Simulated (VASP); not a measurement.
# Cr2O (antifluorite type) (Fm-3m) in VASP: a series of runs

The runs below take Cr2O (antifluorite type) through single point, with PBE.

Program: VASP 6.6.1. These are calculated values, not measurements. Logs are shortened: lines on timing, memory, paths and dates and some standing lists are left out, and cuts for length are marked.

## Step 1: The cell of the first run

Symmetry: Fm-3m, No. 225, cubic system. Conventional cell: a = 4.889 Å, b = 4.889 Å, c = 4.889 Å, α = 90.00°, β = 90.00°, γ = 90.00°. Cr (site symmetry -43m) has 4 O at 2.12 Å and 6 Cr at 2.44 Å within 2.8 Å. O (site symmetry m-3m) has 8 Cr at 2.12 Å within 2.8 Å.

## Step 2: Single point, PBE

Input file INCAR:

```
SYSTEM = Cr2O
ALGO = Normal
EDIFF = 1E-6
ENCUT = 600
GGA = PE
GGA_COMPAT = .False.
ISIF = 2
ISMEAR = -1
LASPH = .True.
LCHARG = .True.
LELF = .True.
LREAL = .False.
LVHAR = .True.
LWAVE = .False.
NBANDS = 22
NELM = 120
PREC = Accurate
SIGMA = 0.06122561905347299
```

Input file KPOINTS:

```
k-points
0
Gamma
  13 13 13
  0 0 0
```

Input file POSCAR:

```
Cr2O
1.0
    0.0000000000      2.4447432379      2.4447432379
    2.4447432379      0.0000000000      2.4447432379
    2.4447432379      2.4447432379      0.0000000000
Cr O
2 1
Direct
    0.2500000000      0.2500000000      0.2500000000
    0.7500000000      0.7500000000      0.7500000000
    0.0000000000      0.0000000000      0.0000000000
```

Potentials or basis: VASP PAW PBE potentials, release 64 (Cr_pv, O).

The run is started by

```bash
cat potpaw_PBE.64/Cr_pv/POTCAR potpaw_PBE.64/O/POTCAR > POTCAR
mpirun -np 1 vasp_std > vasp.out
```

OUTCAR:

```text
SYSTEM = Cr2O
   EDIFF = 1E-6
   ENCUT = 600
   GGA = PE
   ISIF = 2
   ISMEAR = -1
   LASPH = .True.
   LREAL = .False.
   NELM = 120
   PREC = Accurate

 ion  position               nearest neighbor table
   1  0.250  0.250  0.250-   3 2.12   3 2.12   3 2.12   3 2.12   2 2.44   2 2.44   2 2.44   2 2.44
                             2 2.44   2 2.44
   2  0.750  0.750  0.750-   3 2.12   3 2.12   3 2.12   3 2.12   1 2.44   1 2.44   1 2.44   1 2.44
                             1 2.44   1 2.44
   3  0.000  0.000  0.000-   2 2.12   2 2.12   2 2.12   1 2.12   2 2.12   1 2.12   1 2.12   1 2.12

  LATTYP: Found a face centered cubic cell.
 ALAT       =     4.8894864758

  Lattice vectors:

 A1 = (   0.0000000000,   2.4447432379,   2.4447432379)
 A2 = (   2.4447432379,   0.0000000000,   2.4447432379)
 A3 = (   2.4447432379,   2.4447432379,   0.0000000000)

Analysis of symmetry for initial positions (statically):
=====================================================================
 Subroutine PRICEL returns:
 Original cell was already a primitive cell.

 Routine SETGRP: Setting up the symmetry group for a
 face centered cubic supercell.

 Subroutine GETGRP returns: Found 48 space group operations
 (whereof 48 operations were pure point group operations)
 out of a pool of 48 trial point group operations.

The static configuration has the point symmetry O_h .

Analysis of symmetry for dynamics (positions and initial velocities):
=====================================================================
 Subroutine PRICEL returns:
 Original cell was already a primitive cell.

 Routine SETGRP: Setting up the symmetry group for a
 face centered cubic supercell.

 Subroutine GETGRP returns: Found 48 space group operations
 (whereof 48 operations were pure point group operations)
 out of a pool of 48 trial point group operations.

The dynamic configuration has the point symmetry O_h .

 Subroutine INISYM returns: Found 48 space group operations
 (whereof 48 operations are pure point group operations),
 and found     1 'primitive' translations

----------------------------------------------------------------------------------------

                                     Primitive cell

  volume of cell :      29.2233

  direct lattice vectors                    reciprocal lattice vectors
     0.000000000  2.444743238  2.444743238    -0.204520455  0.204520455  0.204520455
     2.444743238  0.000000000  2.444743238     0.204520455 -0.204520455  0.204520455
     2.444743238  2.444743238  0.000000000     0.204520455  0.204520455 -0.204520455

  length of vectors
     3.457389044  3.457389044  3.457389044     0.354239820  0.354239820  0.354239820

  position of ions in fractional coordinates (direct lattice)
     0.250000000  0.250000000  0.250000000
     0.750000000  0.750000000  0.750000000
     0.000000000  0.000000000  0.000000000

  ion indices of the primitive-cell ions
   primitive index   ion index
                 1           1
                 2           2
                 3           3

----------------------------------------------------------------------------------------

 KPOINTS: k-points

Automatic generation of k-mesh.
 Grid dimensions read from file:
 generate k-points for:   13   13   13

 Generating k-lattice:

  Cartesian coordinates                     Fractional coordinates (reciprocal lattice)
    -0.015732343  0.015732343  0.015732343     0.076923077  0.000000000  0.000000000
     0.015732343 -0.015732343  0.015732343     0.000000000  0.076923077  0.000000000
     0.015732343  0.015732343 -0.015732343     0.000000000  0.000000000  0.076923077

  Length of vectors
     0.027249217  0.027249217  0.027249217

  Shift w.r.t. Gamma in fractional coordinates (k-lattice)
     0.000000000  0.000000000  0.000000000

 Subroutine IBZKPT returns following result:
 ===========================================

 Found     84 irreducible k-points:

 Following reciprocal coordinates:
            Coordinates               Weight
  0.000000  0.000000  0.000000      1.000000
  0.076923  0.000000  0.000000      8.000000
  0.153846  0.000000  0.000000      8.000000
  0.230769  0.000000  0.000000      8.000000
  0.307692  0.000000  0.000000      8.000000
  0.384615  0.000000  0.000000      8.000000
[... 16 lines left out ...]
  0.384615  0.153846  0.000000     24.000000
  0.461538  0.153846  0.000000     24.000000
 [... further k-points ...]
   k-points           NKPTS =     84   k-points in BZ     NKDIM =     84   number of bands    NBANDS=     22
   number of dos      NEDOS =    301   number of ions     NIONS =      3
   total plane-waves  NPLWV =  21952
   dimension x,y,z NGX =    28 NGY =   28 NGZ =   28
   dimension x,y,z NGXF=    56 NGYF=   56 NGZF=   56
   ions per type =               2   1
   NGX,Y,Z   is equivalent  to a cutoff of  13.46, 13.46, 13.46 a.u.
   NGXF,Y,Z  is equivalent  to a cutoff of  26.93, 26.93, 26.93 a.u.
 SYSTEM =  Cr2O
   PREC   = accura    normal or accurate (medium, high low for compatibility)
   ISTART =      0    job   : 0-new  1-cont  2-samecut
   ICHARG =      2    charge: 1-file 2-atom 10-const
   ISPIN  =      1    spin polarized calculation?
   LNONCOLLINEAR =      F non collinear calculations
   LSORBIT =      F    spin-orbit coupling
   LASPH  =      T    aspherical Exc in radial PAW
   ENCUT  =  600.0 eV  44.10 Ry    6.64 a.u.   6.91  6.91  6.91*2*pi/ulx,y,z
   NELM   =    120;   NELMIN=  2; NELMDL= -5     # of ELM steps
   EDIFF  = 0.1E-05   stopping-criterion for ELM
   LREAL  =      F    real-space projection
   EDIFFG = 0.1E-04   stopping-criterion for IOM
   NSW    =      0    number of steps for IOM
   IBRION =     -1    ionic relax: 0-MD 1-quasi-New 2-CG
   NFREE  =      0    steps in history (QN), initial steepest desc. (CG)
   ISIF   =      2    stress and relaxation
   ISYM   =      2    0-nonsym 1-usesym 2-fastsym
   POTIM  = 0.5000    time-step for ionic-motion
   TEBEG  =    0.0;   TEEND  =   0.0 temperature during run
   PSTRESS=    0.0 pullay stress
   NELECT =      30.0000    total number of electrons
   NUPDOWN=      -1.0000    fix difference up-down
   EMIN   =  10.00;   EMAX   =-10.00  energy-range for DOS
   EFERMI =   0.00;   METHOD = LEGACY
   ISMEAR =    -1;   SIGMA  =   0.06  broadening in eV -4-tet -1-fermi 0-gaus
   EFERMI_NEDOS =   21; number of points for ismear=-14 and -15
   IALGO  =     38    algorithm
   IMIX   =      4    mixing-type and parameters
     AMIX     =   0.40;   BMIX     =  1.00
     AMIX_MAG =   1.60;   BMIX_MAG =  1.00
  volume/ion in A,a.u.               =       9.74        65.74
  Fermi-wavevector in a.u.,A,eV,Ry     =   1.651475  3.120835 37.108116  2.727370
  Thomas-Fermi vector in A             =   2.740248
   LORBIT       =      0    0 simple, 1 ext, 2 COOP (PROOUT), +10 PAW based schemes
   GGA     = PE    functional components
   LHFCALC =     F    Hartree Fock is set to
   AEXX    =    0.0000 exact exchange contribution
   IVDW    =     0    specifies the selected vdW correction
   LEPSILON=     F    determine dielectric tensor
   LRPA    =     F    only Hartree local field effects (RPA)
 non-spin polarized calculation
  energy-cutoff  :      600.00
  volume of cell :       29.22
 maximum number of plane-waves:       990
   NGX = 13   NGY = 13   NGZ = 13

 number of electron      29.9999996 magnetization

 Free energy of the ion-electron system (eV)
  ---------------------------------------------------
  ext. energy  EPLUGINS =         0.00000000
  ---------------------------------------------------
  free energy    TOTEN  =       -23.07002738 eV

  energy without entropy =      -23.01738726  energy(sigma->0) =      -23.04370732

 E-fermi :  11.3232     XC(G=0): -13.4313

 val. band max:       11.3192368235   @ k =  -0.2308   0.2308   0.0000
 cond. band min:      11.3268920974   @ k =  -0.3077   0.2308   0.0000
 fundamental gap:      0.0076552739
 Fermi energy:        11.3232407106

 k-point     1 :       0.0000    0.0000    0.0000
  band No.  band energies     occupation
      1     -32.2670      2.00000
      2     -32.2670      2.00000
      3     -32.2670      2.00000
      4     -31.7362      2.00000
      5     -31.7362      2.00000
      6     -31.7362      2.00000
[... 14 lines left out ...]
     21      14.0848      0.00000
     22      18.7786      0.00000

 k-point     2 :       0.0769    0.0000    0.0000
  band No.  band energies     occupation
      1     -32.2621      2.00000
      2     -32.2600      2.00000
      3     -32.2600      2.00000
      4     -31.7479      2.00000
      5     -31.7447      2.00000
      6     -31.7447      2.00000
[... 14 lines left out ...]
     21      13.9172      0.00000
     22      18.7788      0.00000

 k-point     3 :       0.1538    0.0000    0.0000
  band No.  band energies     occupation
      1     -32.2475      2.00000
      2     -32.2394      2.00000
      3     -32.2394      2.00000
      4     -31.7814      2.00000
      5     -31.7695      2.00000
      6     -31.7695      2.00000
[... 14 lines left out ...]
     21      13.4766      0.00000
     22      18.7765      0.00000

 k-point     4 :       0.2308    0.0000    0.0000
  band No.  band energies     occupation
      1     -32.2230      2.00000
      2     -32.2061      2.00000
      3     -32.2061      2.00000
      4     -31.8323      2.00000
      5     -31.8088      2.00000
      6     -31.8088      2.00000
[... 14 lines left out ...]
     21      13.1303      0.00000
     22      18.6940      0.00000

 k-point     5 :       0.3077    0.0000    0.0000
  band No.  band energies     occupation
      1     -32.1888      2.00000
      2     -32.1614      2.00000
      3     -32.1614      2.00000
      4     -31.8944      2.00000
      5     -31.8599      2.00000
      6     -31.8599      2.00000
[... 14 lines left out ...]
     21      13.1578      0.00000
     22      17.6397      0.00000

 k-point     6 :       0.3846    0.0000    0.0000
  band No.  band energies     occupation
      1     -32.1450      2.00000
      2     -32.1075      2.00000
      3     -32.1075      2.00000
      4     -31.9612      2.00000
      5     -31.9191      2.00000
      6     -31.9191      2.00000
[... 14 lines left out ...]
     21      13.2276      0.00000
     22      16.7295      0.00000

 k-point     7 :       0.4615    0.0000    0.0000
  band No.  band energies     occupation
      1     -32.0936      2.00000
      2     -32.0471      2.00000
      3     -32.0471      2.00000
      4     -32.0254      2.00000
      5     -31.9824      2.00000
      6     -31.9824      2.00000
[... 324 lines left out ...]
      6     -31.7211      2.00000
[... 14 lines left out ...]
     21      14.0638      0.00000
     22      18.7777      0.00000

 k-point    21 :       0.2308    0.1538    0.0000
  band No.  band energies     occupation
      1     -32.2946      2.00000
      2     -32.2929      2.00000
      3     -32.0596      2.00000
      4     -31.9884      2.00000
      5     -31.7247      2.00000
      6     -31.7229      2.00000
[... 14 lines left out ...]
     21      13.9172      0.00000
     22      18.7767      0.00000

 k-point    22 :       0.3077    0.1538    0.0000
  band No.  band energies     occupation
      1     -32.2862      2.00000
      2     -32.2796      2.00000
      3     -32.0708      2.00000
      4     -31.9899      2.00000
      5     -31.7483      2.00000
      6     -31.7419      2.00000
[... 14 lines left out ...]
     21      13.6466      0.00000
     22      18.7702      0.00000

 k-point    23 :       0.3846    0.1538    0.0000
  band No.  band energies     occupation
      1     -32.2650      2.00000
      2     -32.2506      2.00000
      3     -32.1480      2.00000
      4     -31.9207      2.00000
      5     -31.7889      2.00000
      6     -31.7763      2.00000
[... 14 lines left out ...]
     21      13.4553      0.00000
     22      17.9909      0.00000

 k-point    24 :       0.4615    0.1538    0.0000
  band No.  band energies     occupation
      1     -32.2363      2.00000
      2     -32.2093      2.00000
      3     -32.2071      2.00000
      4     -31.8566      2.00000
      5     -31.8413      2.00000
      6     -31.8238      2.00000
[... 14 lines left out ...]
     21      13.9255      0.00000
     22      17.0081      0.00000

 [... further k-points ...]

------------------------ aborting loop because EDIFF is reached ----------------------------------------

  FORCE on cell =-STRESS in cart. coord.  units (eV):
  Direction    XX          YY          ZZ          XY          YZ          ZX
  --------------------------------------------------------------------------------------
  -------------------------------------------------------------------------------------
  Total        1.7070596      1.7070596      1.7070596      0.0000000      0.0000000      0.0000000
  in kB       93.5900149     93.5900149     93.5900149      0.0000000      0.0000000      0.0000000
  external PRESSURE =      93.5900149 kB  Pullay stress =       0.0000000 kB

 VOLUME and BASIS-vectors are now :
 -----------------------------------------------------------------------------
  energy-cutoff  :      600.00
  volume of cell :       29.22
      direct lattice vectors                 reciprocal lattice vectors
     0.000000000  2.444743238  2.444743238    -0.204520455  0.204520455  0.204520455
     2.444743238  0.000000000  2.444743238     0.204520455 -0.204520455  0.204520455
     2.444743238  2.444743238  0.000000000     0.204520455  0.204520455 -0.204520455

 POSITION                                       TOTAL-FORCE (eV/Angst)
 -----------------------------------------------------------------------------------
      1.22237      1.22237      1.22237         0.000000      0.000000     -0.000000
      3.66711      3.66711      3.66711        -0.000000      0.000000     -0.000000
      0.00000      0.00000      0.00000        -0.000000     -0.000000      0.000000
 -----------------------------------------------------------------------------------
    total drift:                                0.000000      0.000000      0.000000

  FREE ENERGIE OF THE ION-ELECTRON SYSTEM (eV)
  ---------------------------------------------------
  free  energy   TOTEN  =       -23.0700273824 eV

  energy  without entropy=      -23.0173872637  energy(sigma->0) =      -23.04370732
```

Wall time 42 s (1 thread of AMD EPYC 9R45 (Zen 5), shared host); peak memory 0.17 GiB.

Results:

```yaml
Free_energy: -23.0700 eV
Pressure: 9.4 GPa
Band_gap_on_the_k_mesh: zero (bands 15 and 16 overlap by 1.10 eV)
```

Caveat: the cell stands under pressure; the run has no spin polarisation.

(Part 1 of 2 ends here.)
